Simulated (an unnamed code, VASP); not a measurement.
ZrS2 in VASP and in the unnamed code

File POSCAR:

```
ZrS2
1.0
    3.4883313633      0.0000000000      0.0000000000
   -1.7441656817      3.0209835774      0.0000000000
    0.0000000000      0.0000000000     30.9315500032
Zr S
1 2
Direct
    0.3333333333      0.6666666667      0.2909650502
    0.6666666667      0.3333333333      0.3422296412
    0.6666666667      0.3333333333      0.2397004592
```

The input INCAR.step1:

```
ALGO     = Normal         # electronic algorithm
DIPOL    = 0.5 0.5 0.291
EDIFF    = 1E-5           # SCF threshold, eV
ENCUT    = 400            # plane-wave cutoff, eV
GGA      = PE             # functional
GGA_COMPAT= F            
IDIPOL   = 3            
ISIF     = 2              # what is computed and relaxed
ISMEAR   = 0              # smearing method
LASPH    = T              # aspherical terms in the spheres
LCHARG   = F              # write CHGCAR
LDIPOL   = T            
LREAL    = F              # projectors in reciprocal space
LWAVE    = T              # write WAVECAR
NBANDS   = 19             # bands
NELM     = 120            # most SCF steps
NELMDL   = -8           
PREC     = Accurate       # precision mode
SIGMA    = 0.01           # smearing width, eV
```

File INCAR.step2:

```
ALGO     = Normal         # electronic algorithm
DIPOL    = 0.5 0.5 0.291
EDIFF    = 1E-6           # SCF threshold, eV
ENCUT    = 400            # plane-wave cutoff, eV
GGA      = PE             # functional
GGA_COMPAT= F            
HFSCREEN = 0.2079         # screening, 1/A
IDIPOL   = 3            
ISIF     = 2              # what is computed and relaxed
ISMEAR   = 0              # smearing method
ISTART   = 1            
LASPH    = T              # aspherical terms in the spheres
LCHARG   = F              # write CHGCAR
LDIPOL   = T            
LHFCALC  = T              # exact exchange
LREAL    = F              # projectors in reciprocal space
LWAVE    = F              # write WAVECAR
NBANDS   = 19             # bands
NELM     = 120            # most SCF steps
PREC     = Accurate       # precision mode
PRECFOCK = Normal       
SIGMA    = 0.01           # smearing width, eV
```

File KPOINTS:

```
k-points
0
Gamma
  6 6 1
```

Input for the unnamed code:

```yaml
crystal:
  lattice:
    - [3.4883313633, 0.0, 0.0]
    - [-1.7441656817, 3.0209835774, 0.0]
    - [0.0, 0.0, 30.9315500032]
  atoms:
    - { symbol: Zr, position: [0.3333333333, 0.6666666667, 0.2909650502] }
    - { symbol: S, position: [0.6666666667, 0.3333333333, 0.3422296412] }
    - { symbol: S, position: [0.6666666667, 0.3333333333, 0.2397004592] }
  periodic: [true, true, false]
kpoints:
  mp_grid: { grid: [6, 6, 1] }
  band_path:
    path:
      - [0.0, 0.0, 0.0]
      - [0.5, 0.0, 0.0]
      - [0.3333333333, 0.3333333333, 0.0]
      - [0.2, 0.2, 0.0]
      - [-0.114583, 0.229167, 0.0]
      - [0.0, 0.375, 0.0]
    npoints: 1
hamiltonian:
  xc: hse06
scf:
  occupations: { method: fixed }
  n_extra_bands: 4
output:
  forces: true
  stress: true
  eigenvalues: true
```

Change from the starting cell: hydrostatic strain -2.5%.

Alike in both runs: task single point; functional HSE06; k mesh 6 × 6 × 1; no spin polarisation.

```csv
,VASP,unnamed code
version,VASP 6.6.1,unnamed code
potentials or method,"VASP PAW PBE potentials, release 64 (Zr_sv, S)","plane waves, PAW"
plane-wave cutoff (eV),400,420
occupations,"gaussian, width 0.01 eV",fixed
valence electrons in the cell,24,24
```

```csv
,VASP,unnamed code,unnamed code less VASP
gap on the k mesh at the Fermi level (eV),1.91,1.91,-0.008
rms of the force components (eV/Å),0.079,0.076,-0.0036
```

Atom by atom the forces differ by 0.004 eV/Å (rms over components). The unnamed code's warnings: stress exchange threshold loose, stress scf threshold loose.

Time and hardware:

- unnamed code: 106 s of wall time on 4 threads of an Arm Neoverse V1, started by `dft run input.yaml --threads 4 --pin off --max-ram 5529MiB --backend cpu --events-out ev --progress --plain --runs-dir out`.

Each run was timed once on a shared host, so it is rough. A run may also have computed things that aren't shown. The unnamed code was a development build.
